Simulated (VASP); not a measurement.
A run of VASP 6.6.1 is set up as follows.

The input INCAR:

```
ALGO = Fast
EDIFF = 1E-6
ENCUT = 520
GGA = PE
ISIF = 2
ISMEAR = 0
LASPH = T
LCHARG = F
LREAL = F
LWAVE = F
NBANDS = 19
NELM = 80
PREC = Accurate
SIGMA = 0.1
```

The input KPOINTS:

```
k-points
0
Gamma
  21 21 8
```

Contents of POSCAR:

```
Fe
1.0
    2.4389379657      0.0000000000      0.0000000000
   -1.2194689828      2.1121822365      0.0000000000
    0.0000000000      0.0000000000      5.9742201047
Fe
3
Direct
    0.0000000000      0.0000000000      0.0000000000
    0.3333333333      0.6666666667      0.3333333333
    0.6666666667      0.3333333333      0.6666666667
```

Potentials or basis: VASP PAW PBE potentials, release 64 (Fe).

Launch:

```bash
$ cat potpaw_PBE.64/Fe/POTCAR > POTCAR
$ mpirun -np 1 vasp_std > vasp.out
```

Question: What does it give for the pressure?

Answer: -0.6 GPa.

Question: What does it give for the band gap on the k mesh?

Answer: Zero (bands 12 and 13 overlap by 1.84 eV).

Caveat: the run has no spin polarisation. Spin polarisation is off, so any magnetic state and its effect on volume and gap are missing.

The PBE single point behind this (3 atoms in its input) took 2.2 min of wall time on one MPI rank of Intel Xeon Platinum 8488C (Sapphire Rapids). The host was shared with other jobs.
